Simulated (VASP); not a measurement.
# PbO (P4/nmm) in VASP: notebook, part 2 of 2

VASP 6.6.1.

## (3) Single point, HSE06 (uniaxial z strain +5.0%)

File POSCAR:

```
PbO
1.0
    3.9804038992      0.0000000000      0.0000000000
    0.0000000000      3.9804038992      0.0000000000
    0.0000000000      0.0000000000      5.2514587981
Pb O
2 2
Direct
    0.0000000000      0.5000000000      0.2265009136
    0.5000000000      0.0000000000      0.7734990864
    0.0000000000      0.0000000000      0.0000000000
    0.5000000000      0.5000000000      0.0000000000
```

File INCAR.step1:

```
PREC = Accurate
ENCUT = 520
EDIFF = 1E-5
ISMEAR = 0
SIGMA = 0.01
LREAL = False
LASPH = True
NELM = 100
ALGO = Normal
ISIF = 2
LWAVE = True
GGA = PE
NBANDS = 28
KPAR = 2
```

File INCAR.step2:

```
PREC = Accurate
ENCUT = 520
EDIFF = 1E-7
ISMEAR = 0
SIGMA = 0.01
LREAL = False
LASPH = True
NELM = 100
ALGO = Normal
ISIF = 2
LWAVE = False
LCHARG = True
GGA = PE
LHFCALC = True
HFSCREEN = 0.2079
PRECFOCK = Normal
LVHAR = True
ISTART = 1
NBANDS = 28
KPAR = 2
```

File KPOINTS:

```
regular mesh
0
Gamma
  4 4 4
```

Potentials or basis: VASP PAW PBE potentials, release 64 (Pb_d, O).

Launch:

```sh
$ cat potpaw_PBE.64/Pb_d/POTCAR potpaw_PBE.64/O/POTCAR > POTCAR
$ cp INCAR.step1 INCAR
$ mpirun -np 2 vasp_std > vasp.out
$ cp INCAR.step2 INCAR
$ mpirun -np 2 vasp_std > vasp.out
```

OUTCAR:

```text
PREC = Accurate
   ENCUT = 520
   EDIFF = 1E-7
   ISMEAR = 0
   LREAL = False
   LASPH = True
   NELM = 100
   ISIF = 2
   GGA = PE
   LHFCALC = True
   HFSCREEN = 0.2079
   PRECFOCK = Normal
   ISTART = 1

 ion  position               nearest neighbor table
   1  0.000  0.500  0.227-   3 2.32   4 2.32   3 2.32   4 2.32   2 3.69   2 3.69   2 3.69   2 3.69
                             2 4.02   2 4.02   2 4.02   2 4.02
   2  0.500  0.000  0.773-   3 2.32   4 2.32   4 2.32   3 2.32   1 3.69   1 3.69   1 3.69   1 3.69
                             1 4.02   1 4.02   1 4.02   1 4.02
   3  0.000  0.000  0.000-   1 2.32   2 2.32   1 2.32   2 2.32
   4  0.500  0.500  0.000-   1 2.32   2 2.32   2 2.32   1 2.32

  LATTYP: Found a simple tetragonal cell.
 ALAT       =     3.9804038992
 C/A-ratio  =     1.3193281212

  Lattice vectors:

 A1 = (   3.9804038992,   0.0000000000,   0.0000000000)
 A2 = (   0.0000000000,   3.9804038992,   0.0000000000)
 A3 = (   0.0000000000,   0.0000000000,   5.2514587981)

Analysis of symmetry for initial positions (statically):
=====================================================================
 Subroutine PRICEL returns:
 Original cell was already a primitive cell.

 Routine SETGRP: Setting up the symmetry group for a
 simple tetragonal supercell.

 Subroutine GETGRP returns: Found 16 space group operations
 (whereof  8 operations were pure point group operations)
 out of a pool of 16 trial point group operations.

The static configuration has the point symmetry D_2d.
 The point group associated with its full space group is D_4h.

Analysis of symmetry for dynamics (positions and initial velocities):
=====================================================================
 Subroutine PRICEL returns:
 Original cell was already a primitive cell.

[... 129 lines left out ...]
   LORBIT       =      0    0 simple, 1 ext, 2 COOP (PROOUT), +10 PAW based schemes
   GGA     = PE    functional components
   LHFCALC =     T    Hartree Fock is set to
   PRECFOCK=normal    Normal, Fast or Accurate (Low or Medium for compatibility)
   ENCUT4O =  -1.0   cutoff for four orbital integrals eV
   NKREDX  =     1    reduce k-point grid by
   NKREDY  =     1    reduce k-point grid by
   NKREDZ  =     1    reduce k-point grid by
   AEXX    =    0.2500 exact exchange contribution
   HFSCREEN=    0.2079 screening length (either q_TF or 0.3 A-1)
   HFSCREENC=   0.2079 screening length for correlation (either q_TF or 0.3 A-1)
   ENCUTFOCK=  -1.0 apply spherical cutoff to Coloumb kernel
   IVDW    =     0    specifies the selected vdW correction
   LEPSILON=     F    determine dielectric tensor
   LRPA    =     F    only Hartree local field effects (RPA)
 non-spin polarized calculation
 Gauss-broadening in eV      SIGMA  =   0.01
  energy-cutoff  :      520.00
  volume of cell :       83.20
 maximum number of plane-waves:      2283
 NGX is ok and might be reduce to    30

 number of electron      39.9999993 magnetization

 Free energy of the ion-electron system (eV)
  ---------------------------------------------------
  ext. energy  EPLUGINS =         0.00000000
  ---------------------------------------------------
  free energy    TOTEN  =       -26.49361915 eV

  energy without entropy =      -26.49361915  energy(sigma->0) =      -26.49361915

 E-fermi :   4.2645     XC(G=0):  -7.9043

 val. band max:        4.2051016780   @ k =   0.0000   0.0000   0.0000
 cond. band min:       6.3340193044   @ k =   0.5000   0.5000   0.0000
 fundamental gap:      2.1289176264
 Fermi energy:         4.2644709880

 k-point     1 :       0.0000    0.0000    0.0000
  band No.  band energies     occupation
      1     -16.2355      2.00000
      2     -15.5783      2.00000
      3     -13.3380      2.00000
      4     -13.3380      2.00000
      5     -13.2927      2.00000
      6     -13.2580      2.00000
[... 547 lines left out ...]
     27      15.6799      0.00000
     28      15.6799      0.00000

------------------------ aborting loop because EDIFF is reached ----------------------------------------

  FORCE on cell =-STRESS in cart. coord.  units (eV):
  Direction    XX          YY          ZZ          XY          YZ          ZX
  --------------------------------------------------------------------------------------
  -------------------------------------------------------------------------------------
  Total        0.0237337      0.0237337     -0.0218693      0.0000000      0.0000000      0.0000000
  in kB        0.4570266      0.4570266     -0.4211252      0.0000000      0.0000000      0.0000000
  external PRESSURE =       0.1643093 kB  Pullay stress =       0.0000000 kB

 VOLUME and BASIS-vectors are now :
 -----------------------------------------------------------------------------
  energy-cutoff  :      520.00
  volume of cell :       83.20
      direct lattice vectors                 reciprocal lattice vectors
     3.980403899  0.000000000  0.000000000     0.251230786  0.000000000  0.000000000
     0.000000000  3.980403899  0.000000000     0.000000000  0.251230786  0.000000000
     0.000000000  0.000000000  5.251458798     0.000000000  0.000000000  0.190423278

 POSITION                                       TOTAL-FORCE (eV/Angst)
 -----------------------------------------------------------------------------------
      0.00000      1.99020      1.18946         0.000000     -0.000000     -0.198241
      1.99020      0.00000      4.06200         0.000000     -0.000000      0.198241
      0.00000      0.00000      0.00000         0.000000      0.000000      0.000000
      1.99020      1.99020      0.00000         0.000000     -0.000000      0.000000
 -----------------------------------------------------------------------------------
    total drift:                               -0.000000     -0.000000      0.000000

  FREE ENERGIE OF THE ION-ELECTRON SYSTEM (eV)
  ---------------------------------------------------
  free  energy   TOTEN  =       -26.4936191539 eV

  energy  without entropy=      -26.4936191539  energy(sigma->0) =      -26.49361915
```

OUTCAR.step1:

```text
PREC = Accurate
   ENCUT = 520
   EDIFF = 1E-5
   ISMEAR = 0
   LREAL = False
[... 783 lines left out ...]
      0.00000      1.99020      1.18946         0.000000      0.000000      0.405861
      1.99020      0.00000      4.06200        -0.000000     -0.000000     -0.405861
      0.00000      0.00000      0.00000         0.000000      0.000000      0.000000
      1.99020      1.99020      0.00000         0.000000     -0.000000      0.000000
 -----------------------------------------------------------------------------------
    total drift:                                0.000000      0.000000     -0.000000

  FREE ENERGIE OF THE ION-ELECTRON SYSTEM (eV)
  ---------------------------------------------------
  free  energy   TOTEN  =       -21.4567656211 eV

  energy  without entropy=      -21.4567656211  energy(sigma->0) =      -21.45676562
```

Run time: 30 min. Hardware: 2 MPI ranks of Intel Xeon 6975P-C (Granite Rapids), shared host; peak memory 0.33 GiB.

What came out:

```
Free energy            : -26.4936 eV
Pressure               : 0.0 GPa
Largest force          : 0.198 eV/Å
Band gap on the k mesh : 2.13 eV (least direct gap 3.02 eV)
```

Forces in eV/Å, atoms in the order of the input:
```
Pb   0.000  0.000 -0.198
Pb   0.000  0.000  0.198
O    0.000  0.000  0.000
O    0.000  0.000  0.000
```

Caveat: the cell differs from its parent crystal (uniaxial z strain +5.0%); the PAW data sets were made with another functional, which shifts forces and pressure a little; spin-orbit coupling is left out, which moves the levels of the heavy elements.
